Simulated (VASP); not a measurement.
# Mg5SiN2 (I-4m2) in VASP: a series of runs, part 2 of 2

VASP 6.6.1. The steps go on from the part before.

### 3 Single point, PBE, collinear spin, ferromagnetic start (atoms taken out)

The input, INCAR:

```
PREC     = Accurate       # precision mode
ENCUT    = 600            # plane-wave cutoff, eV
EDIFF    = 1E-6           # SCF threshold, eV
ISMEAR   = 0              # smearing method
SIGMA    = 0.1            # smearing width, eV
LREAL    = F              # projectors in reciprocal space
LASPH    = T              # aspherical terms in the spheres
NELM     = 200            # most SCF steps
ALGO     = Normal         # electronic algorithm
ISIF     = 2              # what is computed and relaxed
LWAVE    = F              # write WAVECAR
LCHARG   = F              # write CHGCAR
ISPIN    = 2              # spin polarisation
MAGMOM   = 0 0 0 0 0 0 1 1 # initial moments
LORBIT   = 11             # projections on sites
GGA      = PE             # functional
NBANDS   = 26             # bands
GGA_COMPAT= F
```

The input, KPOINTS:

```
regular mesh
0
Gamma
  6 6 6
```

The input, POSCAR:

```
Mg5SiN2
1.0
   -1.9723360015      1.9723360015      8.4475078144
    1.9723360015     -1.9723360015      8.4475078144
    1.9723360015      1.9723360015     -8.4475078144
Mg Si N
5 1 2
Direct
    0.4114389293      0.9114389293      0.5000000000
    0.8706912573      0.3706912573      0.5000000000
    0.0885610707      0.5885610707      0.5000000000
    0.6293087427      0.1293087427      0.5000000000
    0.2500000000      0.7500000000      0.5000000000
    0.0000000000      0.0000000000      0.0000000000
    0.3299928463      0.3299928463      0.0000000000
    0.6700071537      0.6700071537      0.0000000000
```

Potentials or basis: VASP PAW PBE potentials, release 64 (Mg, Si, N).

On the command line:

```sh
cat potpaw_PBE.64/Mg/POTCAR potpaw_PBE.64/Si/POTCAR potpaw_PBE.64/N/POTCAR > POTCAR
mpirun -np 1 vasp_std > vasp.out
```

OUTCAR:

```text
PREC = Accurate
   ENCUT = 600
   EDIFF = 1E-6
   ISMEAR = 0
   LREAL = F
   LASPH = T
   NELM = 200
   ISIF = 2
   ISPIN = 2
   LORBIT = 11
   GGA = PE

 ion  position               nearest neighbor table
   1  0.411  0.911  0.500-   7 2.40   7 2.40   6 2.48   6 2.48   5 2.73   2 2.87   2 2.87   2 2.87
                             2 2.87
   2  0.871  0.371  0.500-   7 2.09   7 2.09   1 2.87   1 2.87   1 2.87   1 2.87   6 2.94   6 2.94
                             5 3.46   5 3.46   5 3.46   5 3.46
   3  0.089  0.589  0.500-   8 2.40   8 2.40   6 2.48   6 2.48   5 2.73   4 2.87   4 2.87   4 2.87
                             4 2.87
   4  0.629  0.129  0.500-   8 2.09   8 2.09   3 2.87   3 2.87   3 2.87   3 2.87   6 2.94   6 2.94
                             5 3.46   5 3.46   5 3.46   5 3.46
   5  0.250  0.750  0.500-   7 2.39   8 2.39   7 2.39   8 2.39   3 2.73   1 2.73   2 3.46   2 3.46
                             4 3.46   4 3.46   2 3.46   4 3.46   2 3.46   4 3.46
   6  0.000  0.000  0.000-   3 2.48   1 2.48   3 2.48   1 2.48   4 2.94   4 2.94   2 2.94   2 2.94

   7  0.330  0.330  0.000-   2 2.09   2 2.09   5 2.39   5 2.39   1 2.40   1 2.40
   8  0.670  0.670  0.000-   4 2.09   4 2.09   5 2.39   5 2.39   3 2.40   3 2.40

  LATTYP: Found a body centered tetragonal cell.
 ALAT       =     3.9446720030
 C/A-ratio  =     4.2829963089

  Lattice vectors:

 A1 = (  -1.9723360015,   1.9723360015,   8.4475078144)
 A2 = (   1.9723360015,  -1.9723360015,   8.4475078144)
 A3 = (   1.9723360015,   1.9723360015,  -8.4475078144)

Analysis of symmetry for initial positions (statically):
=====================================================================
 Subroutine PRICEL returns:
 Original cell was already a primitive cell.

 Routine SETGRP: Setting up the symmetry group for a
 body centered tetragonal supercell.

 Subroutine GETGRP returns: Found  8 space group operations
 (whereof  8 operations were pure point group operations)
 out of a pool of 16 trial point group operations.

The static configuration has the point symmetry D_2d.

Analysis of symmetry for dynamics (positions and initial velocities):
=====================================================================
 Subroutine PRICEL returns:
 Original cell was already a primitive cell.

 Routine SETGRP: Setting up the symmetry group for a
 body centered tetragonal supercell.

 Subroutine GETGRP returns: Found  8 space group operations
 (whereof  8 operations were pure point group operations)
 out of a pool of 16 trial point group operations.

The dynamic configuration has the point symmetry D_2d.

Analysis of structural, dynamic, and magnetic symmetry:
=====================================================================
 Subroutine PRICEL returns:
 Original cell was already a primitive cell.

 Routine SETGRP: Setting up the symmetry group for a
 body centered tetragonal supercell.

 Subroutine GETGRP returns: Found  8 space group operations
 (whereof  8 operations were pure point group operations)
 out of a pool of 16 trial point group operations.

The overall configuration has the point symmetry D_2d.

 Subroutine INISYM returns: Found  8 space group operations
 (whereof  8 operations are pure point group operations),
 and found     1 'primitive' translations

----------------------------------------------------------------------------------------

                                     Primitive cell

  volume of cell :     131.4469

  direct lattice vectors                    reciprocal lattice vectors
[... 117 lines left out ...]
   IMIX   =      4    mixing-type and parameters
     AMIX     =   0.40;   BMIX     =  1.00
     AMIX_MAG =   1.60;   BMIX_MAG =  1.00
  volume/ion in A,a.u.               =      16.43       110.88
  Fermi-wavevector in a.u.,A,eV,Ry     =   0.928742  1.755068 11.735866  0.862562
  Thomas-Fermi vector in A             =   2.054951
   LORBIT       =     11    0 simple, 1 ext, 2 COOP (PROOUT), +10 PAW based schemes
   GGA     = PE    functional components
   LHFCALC =     F    Hartree Fock is set to
   AEXX    =    0.0000 exact exchange contribution
   IVDW    =     0    specifies the selected vdW correction
   LEPSILON=     F    determine dielectric tensor
   LRPA    =     F    only Hartree local field effects (RPA)
 spin polarized calculation
 Gauss-broadening in eV      SIGMA  =   0.10
  energy-cutoff  :      600.00
  volume of cell :      131.45
 maximum number of plane-waves:      4408
   NGX = 35   NGY = 35   NGZ = 35

 number of electron      24.0000001 magnetization       0.0009234

 number of electron      24.0000001 magnetization      -0.0000093

 Free energy of the ion-electron system (eV)
  ---------------------------------------------------
  ext. energy  EPLUGINS =         0.00000000
  ---------------------------------------------------
  free energy    TOTEN  =       -31.04488712 eV

  energy without entropy =      -31.03642266  energy(sigma->0) =      -31.04065489

 E-fermi :   4.1063     XC(G=0):  -9.2377

 val. band max:        4.0929594069   @ k =  -0.1667   0.1667   0.0000
 cond. band min:       4.1375239930   @ k =   0.1667   0.1667  -0.0000
 fundamental gap:      0.0445645861
 Fermi energy:         4.1063342323

 spin component 1

 k-point     1 :       0.0000    0.0000    0.0000
  band No.  band energies     occupation
      1     -10.0301      1.00000
      2      -9.7113      1.00000
      3      -4.8511      1.00000
      4      -0.8799      1.00000
      5       0.1258      1.00000
      6       0.8224      1.00000
[... 637 lines left out ...]
     23      11.2295      0.00000
     24      11.2609      0.00000

 [... further k-points ...]

 spin component 2

 k-point     1 :       0.0000    0.0000    0.0000
  band No.  band energies     occupation
      1     -10.0301      1.00000
      2      -9.7113      1.00000
      3      -4.8511      1.00000
      4      -0.8799      1.00000
      5       0.1258      1.00000
      6       0.8223      1.00000
[... 637 lines left out ...]
     23      11.2295      0.00000
     24      11.2610      0.00000

 [... further k-points ...]

 [bands above 24 left out]

------------------------ aborting loop because EDIFF is reached ----------------------------------------

  FORCE on cell =-STRESS in cart. coord.  units (eV):
  Direction    XX          YY          ZZ          XY          YZ          ZX
  --------------------------------------------------------------------------------------
  -------------------------------------------------------------------------------------
  Total       -0.5124517     -0.5124517     -0.1570713      0.0000000     -0.0000000      0.0000000
  in kB       -6.2461601     -6.2461601     -1.9145074      0.0000000     -0.0000000      0.0000000
  external PRESSURE =      -4.8022759 kB  Pullay stress =       0.0000000 kB

 VOLUME and BASIS-vectors are now :
 -----------------------------------------------------------------------------
  energy-cutoff  :      600.00
  volume of cell :      131.45
      direct lattice vectors                 reciprocal lattice vectors
    -1.972336001  1.972336001  8.447507814     0.000000000  0.253506502  0.059189054
     1.972336001 -1.972336001  8.447507814     0.253506502  0.000000000  0.059189054
     1.972336001  1.972336001 -8.447507814     0.253506502  0.253506502  0.000000000

 POSITION                                       TOTAL-FORCE (eV/Angst)
 -----------------------------------------------------------------------------------
      1.97234      0.00000      6.95127        -0.000000      0.000000      0.009633
      0.00000      1.97234      6.26283         0.000000     -0.000000     -0.021595
      1.97234      0.00000      1.49624        -0.000000      0.000000     -0.009633
      0.00000      1.97234      2.18467         0.000000     -0.000000      0.021595
      1.97234      0.00000      4.22375         0.000000     -0.000000     -0.000000
      0.00000      0.00000      0.00000         0.000000     -0.000000     -0.000000
      0.00000      0.00000      5.57523         0.000000     -0.000000      0.018805
      0.00000      0.00000     11.31978         0.000000     -0.000000     -0.018805
 -----------------------------------------------------------------------------------
    total drift:                                0.000000     -0.000000      0.000000

  FREE ENERGIE OF THE ION-ELECTRON SYSTEM (eV)
  ---------------------------------------------------
  free  energy   TOTEN  =       -31.0448871205 eV

  energy  without entropy=      -31.0364226631  energy(sigma->0) =      -31.04065489

 total charge

# of ion       s       p       d       tot
------------------------------------------
    1        0.202   0.173   0.038   0.412
    2        0.183   0.160   0.046   0.388
    3        0.202   0.173   0.038   0.412
    4        0.183   0.160   0.046   0.388
    5        0.157   0.119   0.030   0.306
    6        0.781   0.986   0.000   1.768
    7        1.244   2.340   0.000   3.583
    8        1.244   2.340   0.000   3.583
--------------------------------------------------
tot          4.195   6.450   0.196  10.841

 magnetization (x)

# of ion       s       p       d       tot
------------------------------------------
    1       -0.000   0.000   0.000   0.000
    2        0.000   0.000   0.000   0.000
    3       -0.000   0.000   0.000   0.000
    4        0.000   0.000   0.000   0.000
    5        0.000   0.000   0.000   0.000
    6        0.000   0.000   0.000   0.000
    7        0.000  -0.000   0.000  -0.000
    8        0.000  -0.000   0.000  -0.000
--------------------------------------------------
tot          0.000  -0.000   0.000   0.000
```

It took 13 min on 1 thread of Oxide Virtual Turin-like, shared host; peak memory 1 GiB.

Results:

```
Free energy                                           : -31.0449 eV
Pressure                                              : -0.5 GPa
Largest force                                         : 0.022 eV/Å
Band gap on the k mesh                                : zero (filled and empty bands overlap)
Net moment                                            : 0.00 μB per cell
Valence electrons inside the program's atomic spheres : Mg 0.41, 0.39, 0.31 (each value once); Si 1.77; N 3.58
```

Forces on the atoms (eV/Å):
```
Mg   0.000  0.000  0.010
Mg   0.000  0.000 -0.022
Mg   0.000  0.000 -0.010
Mg   0.000  0.000  0.022
Mg   0.000  0.000  0.000
Si   0.000  0.000  0.000
N    0.000  0.000  0.019
N    0.000  0.000 -0.019
```

Caveat: the cell differs from its parent crystal (atoms taken out); semilocal functionals underestimate gaps, and a narrow one can read as zero.

The gap in the log of VASP goes by the Fermi energy; the results here count the filled bands.